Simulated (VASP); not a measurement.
# MnPt2 (P-3m1) in VASP: settings compared, part 3 of 3

VASP 6.6.1. The steps go on from the part before.

**5. Single point, PBE, collinear spin, ferromagnetic start**

This run uses another cell than the first one, of 15.41 Å³/atom.

INCAR

```
SYSTEM = MnPt2
ALGO = Normal
EDIFF = 1E-6
ENCUT = 520
GGA = PE
ISIF = 2
ISMEAR = -1
ISPIN = 2
LASPH = .True.
LCHARG = .False.
LMAXMIX = 4
LORBIT = 11
LREAL = .False.
LWAVE = .False.
MAGMOM = 0 0 5.5
NBANDS = 28
NELM = 150
PREC = Accurate
SIGMA = 0.05
```

KPOINTS

```
k-points
0
Gamma
  11 11 4
  0 0 0
```

POSCAR

```
MnPt2
1.0
    2.8584044518      0.0000000000      0.0000000000
   -1.4292022259      2.4754508696      0.0000000000
    0.0000000000      0.0000000000      6.5325040000
Pt Mn
2 1
Direct
    0.6666666667      0.3333333333      0.3162060000
    0.3333333333      0.6666666667      0.6837940000
    0.0000000000      0.0000000000      0.0000000000
```

Potentials or basis: VASP PAW PBE potentials, release 64 (Pt, Mn_pv).

Started as:

```bash
$ cat potpaw_PBE.64/Pt/POTCAR potpaw_PBE.64/Mn_pv/POTCAR > POTCAR
$ mpirun -np 1 vasp_std > vasp.out
```

Wall time 4.3 min (1 thread of Intel Xeon 8259CL, shared host); peak memory 0.27 GiB.

The run converged. Its results:

```
Free energy                                           : -21.7983 eV
Pressure                                              : -0.6 GPa
Largest force                                         : 0.034 eV/Å
Net moment                                            : 4.56 μB per cell
Site moments                                          : Pt +0.31; Mn +3.77 μB
Valence electrons inside the program's atomic spheres : Pt 9.23; Mn 11.55
```

Forces on the atoms (eV/Å):
```
Pt   0.000  0.000  0.034
Pt   0.000  0.000 -0.034
Mn   0.000  0.000  0.000
```

Stress tensor (GPa, compression positive):
```
-1.59  0.00  0.00
 0.00 -1.59  0.00
 0.00  0.00  1.24
```

Levels at points of the mesh, in eV from the Fermi level:
Spin up:
```
           k point  band 16  band 17  band 18  band 19  band 20  band 21  band 22  band 23
(0.00, 0.00, 0.00)    -1.59    -1.59    -1.08    -1.08    -0.83    -0.83    10.06    11.11
(0.00, 0.00, 0.50)    -1.77    -1.77    -1.77    -0.15    -0.15     0.26     6.05    14.30
```
Spin down:
| k point | band 11 | band 12 | band 13 | band 14 | band 15 | band 16 | band 17 | band 18 | band 19 | band 20 |
| --- | --- | --- | --- | --- | --- | --- | --- | --- | --- | --- |
| (0.00, 0.00, 0.00) | -2.72 | -2.38 | -1.86 | -1.86 | -0.91 | -0.91 | 0.73 | 1.34 | 1.34 | 2.19 |
| (0.00, 0.00, 0.50) | -3.04 | -1.57 | -1.57 | -1.41 | -1.41 | 0.30 | 0.50 | 1.40 | 1.40 | 2.35 |

Caveat: spin-orbit coupling is left out, which moves the levels of the heavy elements.

**6. Single point, PBEsol**

This run uses another cell than the first one, of 15.41 Å³/atom.

INCAR

```
SYSTEM = MnPt2
ALGO     = Normal         ! electronic algorithm
EDIFF    = 1E-6           ! SCF threshold, eV
ENCUT    = 520            ! plane-wave cutoff, eV
GGA      = PS             ! functional
ISIF     = 2              ! what is computed and relaxed
ISMEAR   = -1             ! smearing method
LASPH    = .True.         ! aspherical terms in the spheres
LCHARG   = .False.        ! write CHGCAR
LREAL    = .False.        ! projectors in reciprocal space
LWAVE    = .False.        ! write WAVECAR
NBANDS   = 24             ! bands
NELM     = 80             ! most SCF steps
PREC     = Accurate       ! precision mode
SIGMA    = 0.05           ! smearing width, eV
```

KPOINTS is that of step 5.

POSCAR is that of step 5.

Potentials or basis: VASP PAW PBE potentials, release 64 (Pt, Mn_pv).

Started as:

```bash
$ cat potpaw_PBE.64/Pt/POTCAR potpaw_PBE.64/Mn_pv/POTCAR > POTCAR
$ mpirun -np 1 vasp_std > vasp.out
```

It took 29 s on 1 thread of Intel Xeon 6975P-C (Granite Rapids), shared host; peak memory 0.21 GiB.

It converged, with:

```yaml
Free_energy: -23.1464 eV
Pressure: -25.9 GPa
Largest_force: 0.369 eV/Å
Band_gap_on_the_k_mesh: zero (an odd number of electrons rules out a gap without spin polarisation)
```

Forces on the atoms (eV/Å):
```
Pt   0.000  0.000 -0.369
Pt   0.000  0.000  0.369
Mn   0.000  0.000  0.000
```

Stress tensor (GPa, compression positive):
```
-29.89   0.00   0.00
  0.00 -29.89   0.00
  0.00   0.00 -17.93
```

Levels at points of the mesh, in eV from the Fermi level:
```csv
k point,band 15,band 16,band 17,band 18,band 19,band 20
"(0.00, 0.00, 0.00)",-1.14,-1.14,-0.93,-0.32,-0.32,0.32
"(0.00, 0.00, 0.50)",-1.81,-1.28,-0.33,-0.33,0.46,0.67
```

Caveat: the cell stands under tension; the PAW data sets were made with another functional, which shifts forces and pressure a little; spin-orbit coupling is left out, which moves the levels of the heavy elements; the run has no spin polarisation. Spin polarisation is off, so any magnetic state and its effect on volume and gap are missing.

**7. The runs side by side**

| level | potentials or basis | spin | cell | gap on the mesh (eV) | pressure (GPa) | moment (μB) | largest force (eV/Å) |
| --- | --- | --- | --- | --- | --- | --- | --- |
| PBEsol | VASP PAW PBE potentials, release 64 (Pt, Mn_pv) | collinear, ferromagnetic start | a = 2.800, b = 2.800, c = 6.399 Å, angles 90.0, 90.0, 120.0°, 3 atoms | none | 1.6 | 4.17 | 0.16 |
| LDA | VASP PAW LDA potentials, release 64 (Pt, Mn_pv) | collinear, ferromagnetic start | a = 2.820, b = 2.820, c = 6.444 Å, angles 90.0, 90.0, 120.0°, 3 atoms | none | -10.1 | 3.90 | 0.03 |
| LDA | VASP PAW LDA potentials, release 64 (Pt, Mn_pv) | collinear, ferromagnetic start | a = 2.839, b = 2.839, c = 6.489 Å, angles 90.0, 90.0, 120.0°, 3 atoms | none | -13.3 | 4.04 | 0.06 |
| PBE | VASP PAW PBE potentials, release 64 (Pt, Mn_pv) | collinear, ferromagnetic start | a = 2.858, b = 2.858, c = 6.533 Å, angles 90.0, 90.0, 120.0°, 3 atoms | none | -0.6 | 4.56 | 0.03 |
| PBEsol | VASP PAW PBE potentials, release 64 (Pt, Mn_pv) | off | a = 2.858, b = 2.858, c = 6.533 Å, angles 90.0, 90.0, 120.0°, 3 atoms | none | -25.9 | - | 0.37 |

Alike in all rows: task single point; k mesh 11 × 11 × 4; cutoff (eV) 520; smearing fermi-dirac 0.05 eV.

Caveats: spin-orbit coupling is left out, which moves the levels of the heavy elements; the cell stands under tension (at least some runs); the PAW data sets were made with another functional, which shifts forces and pressure a little (at least some runs).

Absolute energies hang on the potentials; compare differences alone.
